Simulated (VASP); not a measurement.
Wanted: the native input for a VASP 6.6.1 run.

- Task: single point
- Functional: PBE
- Potentials or basis: VASP PAW PBE potentials, release 64 (Fe, Pb_d, O)
- Cutoff: 520 eV
- k mesh: 12 × 12 × 12
- Occupations: gaussian, width 0.1 eV
- Spin: collinear spin, ferromagnetic start
- Starting moments: [4.0, 0.0, 0.0, 0.0, 0.0, 0.0, 0.0] μB
- Hubbard terms: Fe d U = 5.3 eV
- Dipole correction: no
- k mesh for the DOS: 18 × 18 × 18
- Occupations for the DOS: tetrahedron
- Further INCAR settings: ALGO = Normal; EDIFF = 1e-07; NBANDS = 43

The system is FePb2O4.

```
CELL_PARAMETERS angstrom
-1.95048 1.95048 6.39266
1.95048 -1.95048 6.39266
1.95048 1.95048 -6.39266
ATOMIC_POSITIONS crystal
Fe 0.00000 0.00000 0.00000
Pb 0.35822 0.35822 0.00000
Pb 0.64178 0.64178 0.00000
O 0.50000 0.00000 0.50000
O 0.00000 0.50000 0.50000
O 0.85218 0.85218 0.00000
O 0.14782 0.14782 0.00000
```

The input as run:

POSCAR

```
FePb2O4
1.0
   -1.9504750774      1.9504750774      6.3926631727
    1.9504750774     -1.9504750774      6.3926631727
    1.9504750774      1.9504750774     -6.3926631727
Fe Pb O
1 2 4
Direct
    0.0000000000      0.0000000000      0.0000000000
    0.3582246751      0.3582246751      0.0000000000
    0.6417753249      0.6417753249      0.0000000000
    0.5000000000      0.0000000000      0.5000000000
    0.0000000000      0.5000000000      0.5000000000
    0.8521833768      0.8521833768      0.0000000000
    0.1478166232      0.1478166232      0.0000000000
```

INCAR.step1

```
PREC = Accurate
ENCUT = 520
EDIFF = 1E-7
ISMEAR = 0
SIGMA = 0.1
LREAL = False
LASPH = True
NELM = 150
ALGO = Normal
ISIF = 2
LWAVE = False
LCHARG = True
ISPIN = 2
MAGMOM = 4 0 0 0 0 0 0
LMAXMIX = 4
LDAU = True
LDAUTYPE = 2
LDAUL = 2 -1 -1
LDAUU = 5.3 0 0
LDAUJ = 0 0 0
LDAUPRINT = 1
GGA = PE
NBANDS = 43
KPAR = 4
```

KPOINTS.step1

```
Automatic mesh
0
Gamma
  12 12 12
```

INCAR.step2

```
PREC = Accurate
ENCUT = 520
EDIFF = 1E-7
ISMEAR = -5
SIGMA = 0.1
LREAL = False
LASPH = True
NELM = 150
ALGO = Normal
ISIF = 2
LWAVE = False
LCHARG = False
ISPIN = 2
MAGMOM = 4 0 0 0 0 0 0
LORBIT = 11
LMAXMIX = 4
LDAU = True
LDAUTYPE = 2
LDAUL = 2 -1 -1
LDAUU = 5.3 0 0
LDAUJ = 0 0 0
LDAUPRINT = 1
GGA = PE
NBANDS = 43
NEDOS = 1001
ICHARG = 11
KPAR = 4
```

KPOINTS.step2

```
Automatic mesh
0
Gamma
  18 18 18
```

Potentials or basis: VASP PAW PBE potentials, release 64 (Fe, Pb_d, O).

Run with:

```sh
$ cat potpaw_PBE.64/Fe/POTCAR potpaw_PBE.64/Pb_d/POTCAR potpaw_PBE.64/O/POTCAR > POTCAR
$ cp INCAR.step1 INCAR
$ cp KPOINTS.step1 KPOINTS
$ mpirun -np 4 vasp_std > vasp.out
$ cp INCAR.step2 INCAR
$ cp KPOINTS.step2 KPOINTS
$ mpirun -np 4 vasp_std > vasp.out
```

Results of the run:

```yaml
Net_moment: 4.00 μB per cell
Site_moments: Fe +3.94; Pb -0.00; O +0.04, -0.03 (each value once) μB
Valence_electrons_inside_the_program's_atomic_spheres: Fe 7.07; Pb 11.75; O 5.00, 4.92 (each value once)
```

Caveat: a cell with one magnetic atom can't hold antiferromagnetic order, which such compounds often take.

Wall time 31 min on 4 MPI ranks on Intel(R) Xeon(R) 6975P-C (Granite Rapids) (shared host), peak memory 2.6 GiB a rank.
